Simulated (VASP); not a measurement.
# ScCl in VASP: a series of runs

ScCl is run at these levels: PBE+D3(BJ); tasks: single point.

Program: VASP 6.6.1. These are calculated values, not measurements. Logs are shortened: lines on timing, memory, paths and dates and some standing lists are left out, and cuts for length are marked.

### 1 The cell of the first run

The cell holds a slab with vacuum, 4 atoms: a = 3.477 Å, b = 3.477 Å, c = 25.801 Å, α = 90.00°, β = 90.00°, γ = 120.00°.

### 2 Single point, PBE+D3(BJ)

Input file INCAR:

```
SYSTEM = ScCl
PREC     = Accurate       ! precision mode
ENCUT    = 400            ! plane-wave cutoff, eV
EDIFF    = 1E-6           ! SCF threshold, eV
ISMEAR   = 0              ! smearing method
SIGMA    = 0.05           ! smearing width, eV
LREAL    = .False.        ! projectors in reciprocal space
LASPH    = .True.         ! aspherical terms in the spheres
NELM     = 120            ! most SCF steps
ALGO     = Normal         ! electronic algorithm
ISIF     = 2              ! what is computed and relaxed
LWAVE    = .False.        ! write WAVECAR
LCHARG   = .False.        ! write CHGCAR
LDIPOL   = .True.       
IDIPOL   = 3            
DIPOL    = 0.5 0.5 0.500
GGA      = PE             ! functional
IVDW     = 12             ! dispersion correction
NBANDS   = 26             ! bands
GGA_COMPAT= .False.      
NELMDL   = -8
```

Input file KPOINTS:

```
regular mesh
0
Gamma
  12 12 1
  0 0 0
```

Input file POSCAR:

```
ScCl
1.0
    3.4769355259      0.0000000029      0.0000000000
   -1.7384677655      3.0111144913      0.0000000000
    0.0000000000      0.0000000000     25.8014098992
Cl Sc
2 2
Direct
    0.0000000000      0.0000000000      0.3888542899
    0.0000000000      0.0000000000      0.6111457115
    0.3333333333      0.6666666667      0.4510950831
    0.6666666667      0.3333333333      0.5489049155
```

Potentials or basis: VASP PAW PBE potentials, release 64 (Cl, Sc_sv).

Command:

```sh
$ cat potpaw_PBE.64/Cl/POTCAR potpaw_PBE.64/Sc_sv/POTCAR > POTCAR
$ mpirun -np 1 vasp_std > vasp.out
```

OUTCAR:

```text
SYSTEM = ScCl
   PREC = Accurate
   ENCUT = 400
   EDIFF = 1E-6
   ISMEAR = 0
   LREAL = .False.
   LASPH = .True.
   NELM = 120
   ISIF = 2
   GGA = PE
   IVDW = 12
   NELMDL = -8
 IVDW          = 12

 ion  position               nearest neighbor table
   1  0.000  0.000  0.389-   3 2.57   3 2.57   3 2.57
   2  0.000  0.000  0.611-   4 2.57   4 2.57   4 2.57
   3  0.333  0.667  0.451-   1 2.57   1 2.57   1 2.57   4 3.22   4 3.22   4 3.22
   4  0.667  0.333  0.549-   2 2.57   2 2.57   2 2.57   3 3.22   3 3.22   3 3.22

  LATTYP: Found a hexagonal cell.
 ALAT       =     3.4769355259
 C/A-ratio  =     7.4207329147

  Lattice vectors:

 A1 = (   3.4769355259,   0.0000000029,   0.0000000000)
 A2 = (  -1.7384677655,   3.0111144913,   0.0000000000)
 A3 = (   0.0000000000,   0.0000000000,  25.8014098992)

Analysis of symmetry for initial positions (statically):
=====================================================================
 Subroutine PRICEL returns:
 Original cell was already a primitive cell.

 Routine SETGRP: Setting up the symmetry group for a
 hexagonal supercell.

 Subroutine GETGRP returns: Found 12 space group operations
 (whereof 12 operations were pure point group operations)
 out of a pool of 24 trial point group operations.

The static configuration has the point symmetry D_3d.

Analysis of symmetry for dynamics (positions and initial velocities):
=====================================================================
 Subroutine PRICEL returns:
 Original cell was already a primitive cell.

 Routine SETGRP: Setting up the symmetry group for a
 hexagonal supercell.

 Subroutine GETGRP returns: Found 12 space group operations
 (whereof 12 operations were pure point group operations)
 out of a pool of 24 trial point group operations.

The dynamic configuration has the point symmetry D_3d.

 Subroutine INISYM returns: Found 12 space group operations
 (whereof 12 operations are pure point group operations),
 and found     1 'primitive' translations

----------------------------------------------------------------------------------------

                                     Primitive cell

  volume of cell :     270.1266

  direct lattice vectors                    reciprocal lattice vectors
     3.476935526  0.000000003  0.000000000     0.287609590  0.166051474  0.000000000
    -1.738467766  3.011114491  0.000000000    -0.000000000  0.332102948  0.000000000
     0.000000000  0.000000000 25.801409899     0.000000000  0.000000000  0.038757572

  length of vectors
     3.476935526  3.476935526 25.801409899     0.332102948  0.332102948  0.038757572

  position of ions in fractional coordinates (direct lattice)
     0.000000000  0.000000000  0.388854290
     0.000000000  0.000000000  0.611145712
     0.333333333  0.666666667  0.451095083
     0.666666667  0.333333333  0.548904916

  ion indices of the primitive-cell ions
   primitive index   ion index
                 1           1
                 2           2
                 3           3
                 4           4

----------------------------------------------------------------------------------------

 KPOINTS: regular mesh

Automatic generation of k-mesh.
 Grid dimensions read from file:
 generate k-points for:   12   12    1

 Generating k-lattice:

  Cartesian coordinates                     Fractional coordinates (reciprocal lattice)
     0.023967466  0.013837623  0.000000000     0.083333333  0.000000000  0.000000000
    -0.000000000  0.027675246  0.000000000     0.000000000  0.083333333  0.000000000
     0.000000000  0.000000000  0.038757572     0.000000000  0.000000000  1.000000000

  Length of vectors
     0.027675246  0.027675246  0.038757572

  Shift w.r.t. Gamma in fractional coordinates (k-lattice)
     0.000000000  0.000000000  0.000000000

 Subroutine IBZKPT returns following result:
 ===========================================

 Found     19 irreducible k-points:

 Following reciprocal coordinates:
            Coordinates               Weight
  0.000000  0.000000  0.000000      1.000000
  0.083333 -0.000000  0.000000      6.000000
  0.166667  0.000000  0.000000      6.000000
  0.250000  0.000000  0.000000      6.000000
  0.333333  0.000000  0.000000      6.000000
  0.416667 -0.000000  0.000000      6.000000
[... 11 lines left out ...]
  0.333333  0.250000  0.000000     12.000000
  0.333333  0.333333  0.000000      2.000000
   k-points           NKPTS =     19   k-points in BZ     NKDIM =     19   number of bands    NBANDS=     26
   number of dos      NEDOS =    301   number of ions     NIONS =      4
   total plane-waves  NPLWV =  96768
   dimension x,y,z NGX =    24 NGY =   24 NGZ =  168
   dimension x,y,z NGXF=    48 NGYF=   48 NGZF=  336
   ions per type =               2   2
   NGX,Y,Z   is equivalent  to a cutoff of  11.48, 11.48, 10.82 a.u.
   NGXF,Y,Z  is equivalent  to a cutoff of  22.95, 22.95, 21.65 a.u.
 SYSTEM =  ScCl
   PREC   = accura    normal or accurate (medium, high low for compatibility)
   ISTART =      0    job   : 0-new  1-cont  2-samecut
   ICHARG =      2    charge: 1-file 2-atom 10-const
   ISPIN  =      1    spin polarized calculation?
   LNONCOLLINEAR =      F non collinear calculations
   LSORBIT =      F    spin-orbit coupling
   LASPH  =      T    aspherical Exc in radial PAW
   ENCUT  =  400.0 eV  29.40 Ry    5.42 a.u.   5.67  5.67 42.08*2*pi/ulx,y,z
   NELM   =    120;   NELMIN=  2; NELMDL= -8     # of ELM steps
   EDIFF  = 0.1E-05   stopping-criterion for ELM
   LREAL  =      F    real-space projection
   EDIFFG = 0.1E-04   stopping-criterion for IOM
   NSW    =      0    number of steps for IOM
   IBRION =     -1    ionic relax: 0-MD 1-quasi-New 2-CG
   NFREE  =      0    steps in history (QN), initial steepest desc. (CG)
   ISIF   =      2    stress and relaxation
   ISYM   =      2    0-nonsym 1-usesym 2-fastsym
   POTIM  = 0.5000    time-step for ionic-motion
   TEBEG  =    0.0;   TEEND  =   0.0 temperature during run
   PSTRESS=    0.0 pullay stress
   NELECT =      36.0000    total number of electrons
   NUPDOWN=      -1.0000    fix difference up-down
   EMIN   =  10.00;   EMAX   =-10.00  energy-range for DOS
   EFERMI =   0.00;   METHOD = LEGACY
   ISMEAR =     0;   SIGMA  =   0.05  broadening in eV -4-tet -1-fermi 0-gaus
   EFERMI_NEDOS =   21; number of points for ismear=-14 and -15
   IALGO  =     38    algorithm
   IMIX   =      4    mixing-type and parameters
     AMIX     =   0.40;   BMIX     =  1.00
     AMIX_MAG =   1.60;   BMIX_MAG =  1.00
  volume/ion in A,a.u.               =      67.53       455.73
  Fermi-wavevector in a.u.,A,eV,Ry     =   0.836219  1.580224  9.514034  0.699262
  Thomas-Fermi vector in A             =   1.949907
   LORBIT       =      0    0 simple, 1 ext, 2 COOP (PROOUT), +10 PAW based schemes
   GGA     = PE    functional components
   LHFCALC =     F    Hartree Fock is set to
   AEXX    =    0.0000 exact exchange contribution
   IVDW    =    12    specifies the selected vdW correction
   LEPSILON=     F    determine dielectric tensor
   LRPA    =     F    only Hartree local field effects (RPA)
 non-spin polarized calculation
 Gauss-broadening in eV      SIGMA  =   0.05
  energy-cutoff  :      400.00
  volume of cell :      270.13
 maximum number of plane-waves:      4945
 NGX is ok and might be reduce to    24
   NGX = 11   NGY = 11   NGZ = 85

 number of electron      36.0000004 magnetization

 dipolmoment           0.000000      0.000000      0.000000 electrons x Angstroem

 Free energy of the ion-electron system (eV)
  ---------------------------------------------------
  ext. energy  EPLUGINS =         0.00000000
  ---------------------------------------------------
  free energy    TOTEN  =       -21.74814743 eV

  energy without entropy =      -21.73316483  energy(sigma->0) =      -21.74065613

 E-fermi :  -1.5743     XC(G=0):  -3.5531

 val. band max:       -1.5759214561   @ k =   0.4167  -0.0000   0.0000
 cond. band min:      -1.5559155346   @ k =   0.2500   0.0000   0.0000
 fundamental gap:      0.0200059215
 Fermi energy:        -1.5742656758

 k-point     1 :       0.0000    0.0000    0.0000
  band No.  band energies     occupation
      1     -51.2752      2.00000
      2     -51.2427      2.00000
      3     -30.0034      2.00000
      4     -29.8303      2.00000
      5     -29.8303      2.00000
      6     -29.8165      2.00000
[... 18 lines left out ...]
     25       0.6338      0.00000
     26       1.5686      0.00000

 k-point     2 :       0.0833   -0.0000    0.0000
  band No.  band energies     occupation
      1     -51.2734      2.00000
      2     -51.2419      2.00000
      3     -29.9984      2.00000
      4     -29.8549      2.00000
      5     -29.8339      2.00000
      6     -29.8080      2.00000
[... 18 lines left out ...]
     25       0.7148      0.00000
     26       1.4869      0.00000

 k-point     3 :       0.1667    0.0000    0.0000
  band No.  band energies     occupation
      1     -51.2685      2.00000
      2     -51.2399      2.00000
      3     -29.9853      2.00000
      4     -29.8963      2.00000
      5     -29.8438      2.00000
      6     -29.8407      2.00000
[... 18 lines left out ...]
     25       0.9088      0.00000
     26       1.5392      0.00000

 k-point     4 :       0.2500    0.0000    0.0000
  band No.  band energies     occupation
      1     -51.2615      2.00000
      2     -51.2375      2.00000
      3     -29.9723      2.00000
      4     -29.9437      2.00000
      5     -29.8789      2.00000
      6     -29.8569      2.00000
[... 18 lines left out ...]
     25       1.1387      0.00000
     26       1.8516      0.00000
[... 351 lines left out ...]
      1     -51.2454      2.00000
      2     -51.2346      2.00000
      3     -29.9925      2.00000
      4     -29.9832      2.00000
      5     -29.9350      2.00000
      6     -29.8748      2.00000
[... 18 lines left out ...]
     25       1.7343      0.00000
     26       2.0418      0.00000

 k-point    18 :       0.3333    0.2500    0.0000
  band No.  band energies     occupation
      1     -51.2410      2.00000
      2     -51.2355      2.00000
      3     -29.9987      2.00000
      4     -29.9798      2.00000
      5     -29.9469      2.00000
      6     -29.8963      2.00000
[... 18 lines left out ...]
     25       1.6336      0.00000
     26       2.2297      0.00000

 k-point    19 :       0.3333    0.3333    0.0000
  band No.  band energies     occupation
      1     -51.2376      2.00000
      2     -51.2376      2.00000
      3     -29.9863      2.00000
      4     -29.9672      2.00000
      5     -29.9672      2.00000
      6     -29.9154      2.00000
[... 18 lines left out ...]
     25       1.5475      0.00000
     26       2.3679      0.00000

------------------------ aborting loop because EDIFF is reached ----------------------------------------

 vacuum level on the upper side and lower side of the slab       (xc-potential included)        -0.042        -0.042

 Edisp (eV)   -0.96085

 E8    (eV) :    -0.4344

  FORCE on cell =-STRESS in cart. coord.  units (eV):
  Direction    XX          YY          ZZ          XY          YZ          ZX
  --------------------------------------------------------------------------------------
  -------------------------------------------------------------------------------------
  Total      -0.00885    -0.00885     0.06610     0.00000     0.00000    -0.00000
  in kB      -0.05251    -0.05251     0.39204     0.00000     0.00000    -0.00000
  external pressure =        0.10 kB  Pullay stress =        0.00 kB

 VOLUME and BASIS-vectors are now :
 -----------------------------------------------------------------------------
  energy-cutoff  :      400.00
  volume of cell :      270.13
      direct lattice vectors                 reciprocal lattice vectors
     3.476935526  0.000000003  0.000000000     0.287609590  0.166051474  0.000000000
    -1.738467766  3.011114491  0.000000000    -0.000000000  0.332102948  0.000000000
     0.000000000  0.000000000 25.801409899     0.000000000  0.000000000  0.038757572

 POSITION                                       TOTAL-FORCE (eV/Angst)
 -----------------------------------------------------------------------------------
      0.00000      0.00000     10.03299         0.000000      0.000000     -0.037481
      0.00000      0.00000     15.76842         0.000000     -0.000000      0.037481
     -0.00000      2.00741     11.63889         0.000000     -0.000000      0.029446
      1.73847      1.00370     14.16252        -0.000000      0.000000     -0.029446
 -----------------------------------------------------------------------------------
    total drift:                               -0.000000      0.000000      0.000011

  FREE ENERGIE OF THE ION-ELECTRON SYSTEM (eV)
  ---------------------------------------------------
  free  energy   TOTEN  =       -22.7089968383 eV

  energy  without entropy=      -22.6940142389  energy(sigma->0) =      -22.70150554

 vacuum level on the upper side and lower side of the slab         2.786         2.786
```

Run time: 2.5 min. Hardware: 1 thread of Intel Xeon 8481C, shared host; peak memory 0.34 GiB.

What came out:

| Item | Value |
| --- | --- |
| Free energy | -22.7090 eV |
| Largest force | 0.037 eV/Å |
| Band gap on the k mesh | zero (bands 18 and 19 overlap by 0.24 eV) |
| Dispersion energy per atom | -0.240 eV |

Forces on the atoms (eV/Å):
```
Cl   0.000  0.000 -0.037
Cl   0.000  0.000  0.037
Sc   0.000  0.000  0.029
Sc   0.000  0.000 -0.029
```

### 3 Single point, PBE+D3(BJ)

This run uses another cell than the first one.

Input file INCAR:

```
  PREC = Accurate
  ENCUT = 400
  EDIFF = 1E-6
  ISMEAR = 0
  SIGMA = 0.05
  LREAL = False
  LASPH = True
  NELM = 120
  ALGO = Normal
  ISIF = 2
  LWAVE = False
  LCHARG = False
  LDIPOL = True
  IDIPOL = 3
  DIPOL = 0.5 0.5 0.500
  GGA = PE
  IVDW = 12
  NBANDS = 26
  GGA_COMPAT = False
  NELMDL = -8
```

Input file KPOINTS:

```
Automatic mesh
0
Gamma
  9 9 1
```

Input file POSCAR:

```
ScCl
1.0
    3.4769355259      0.0000000029      0.0000000000
   -1.7384677655      3.0111144913      0.0000000000
    0.0000000000      0.0000000000     25.7354320843
Cl Sc
2 2
Direct
    0.0000000000      0.0000000000      0.3885693455
    0.0000000000      0.0000000000      0.6114306545
    0.3333333333      0.6666666667      0.4509697051
    0.6666666667      0.3333333333      0.5490302921
```

Potentials or basis: VASP PAW PBE potentials, release 64 (Cl, Sc_sv).

Command:

```sh
$ cat potpaw_PBE.64/Cl/POTCAR potpaw_PBE.64/Sc_sv/POTCAR > POTCAR
$ mpirun -np 1 vasp_std > vasp.out
```

Wall time 98 s (1 thread of Intel Xeon 8481C, shared host); peak memory 0.31 GiB.

Results (log left out):

- Free energy: -22.7104 eV
- Largest force: 0.037 eV/Å
- Band gap on the k mesh: zero (bands 18 and 19 overlap by 0.21 eV)
- Dispersion energy per atom: -0.240 eV

Forces on the atoms (eV/Å):
```
Cl   0.000  0.000 -0.037
Cl   0.000  0.000  0.037
Sc   0.000  0.000  0.027
Sc   0.000  0.000 -0.027
```

Levels at points of the mesh, in eV from the Fermi level:
```csv
k point,band 15,band 16,band 17,band 18,band 19,band 20,band 21,band 22
"(0.00, 0.00, 0.00)",-3.90,-3.90,-1.92,0.11,1.43,1.43,1.61,1.94
```

The gap in the log of VASP goes by the Fermi energy; the results here count the filled bands.